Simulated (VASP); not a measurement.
P:

```xyz
8
Lattice="6.1542 0.0000 0.0000 0.0000 4.1322 2.8543 0.0000 -4.1322 2.8543" Properties=species:S:1:pos:R:3 pbc="T T T"
P     1.3476    2.0388    1.5044
P     4.8066   -2.0388    1.5044
P     1.3476   -2.0388    1.5044
P     4.8066    2.0388    1.5044
P     0.0000    2.6966    2.9227
P     0.0000   -2.6966    2.9227
P     3.0771   -1.0237    1.8852
P     3.0771    1.0237    1.8852
```

The cell was generated, and may not be a known phase.

- Program: VASP 6.6.1
- Task: relaxation of cell and atoms
- Functional: PBE
- Potentials or basis: VASP PAW PBE potentials, release 64 (P)
- Cutoff: 600 eV
- k mesh: 4 × 4 × 4
- Occupations: gaussian, width 0.1 eV
- Spin: no spin polarisation

At the start: pressure 26.3 GPa; volume 18.15 Å³/atom.

Where does the relaxation end?

Over 33 steps the energy falls by 594.7 meV/atom and the volume is 23.54 Å³/atom (+29.7 %); space group Amm2 (No. 38, to 0.1 Å) before, Cmcm (No. 63, to 0.1 Å).

Step by step:
```tsv
step	energy change (eV)	largest force (eV/Å)	pressure (GPa)	volume (Å³)
1	0.0000	2.9350	26.28	145.17
2	-2.0208	0.7315	-7.57	216.49
3	-3.1922	0.4910	-0.15	181.87
4	-3.1926	0.5058	0.13	181.09
5	-3.2882	0.5076	-0.03	181.96
6	-3.4962	0.5554	-0.35	184.36
7	-3.5952	0.9526	-0.07	188.10
8	-3.6680	0.8416	-0.45	188.75
9	-3.7718	0.7561	-1.29	190.27
10	-3.7133	1.1110	-3.01	192.98
11	-3.7935	0.9397	-1.82	191.20
12	-3.9709	0.7444	-1.25	188.36
13	-4.0947	0.5896	-0.10	184.36
14	-4.0986	0.7213	0.20	183.51
15	-4.2466	0.6290	0.01	182.68
16	-4.4288	0.8882	-0.11	179.68
17	-4.4346	0.7010	-0.19	180.34
18	-4.5624	0.5912	0.04	179.08
19	-4.6137	0.5894	0.44	177.89
20	-4.6148	0.6104	0.58	177.59
21	-4.6985	0.3316	-0.05	179.41
22	-4.7129	0.2478	-0.31	180.65
23	-4.7315	0.1256	0.32	179.26
24	-4.7322	0.1329	0.48	178.92
25	-4.7380	0.1539	-0.11	180.82
26	-4.7381	0.1373	-0.04	180.59
27	-4.7449	0.0851	0.09	181.50
28	-4.7464	0.0967	0.20	182.15
29	-4.7507	0.0691	0.04	183.87
30	-4.7514	0.0833	-0.06	184.94
31	-4.7546	0.0782	0.08	185.75
32	-4.7562	0.0797	0.28	186.83
33	-4.7580	0.0385	0.01	188.31
```

Final structure:
```
CELL_PARAMETERS angstrom
5.98584 0.00000 0.00000
0.00000 5.34794 2.94132
0.00000 -5.34794 2.94132
ATOMIC_POSITIONS crystal
P 0.24998 0.50907 0.92638
P 0.75002 0.92638 0.50907
P 0.24998 0.92638 0.50907
P 0.75002 0.50907 0.92638
P 0.00000 0.86508 0.20088
P 0.00000 0.20088 0.86508
P 0.50000 0.23320 0.56852
P 0.50000 0.56852 0.23320
```

Caveat: the volume moved by over 15 % at a fixed basis, so the end points are rough.

Run time: the PBE cell relaxation behind this (8 atoms in its input) took 61 min of wall time on one MPI rank of Intel Xeon 8259CL. Command: `mpirun -np 1 vasp_std > vasp.out`. The host was shared with other jobs.
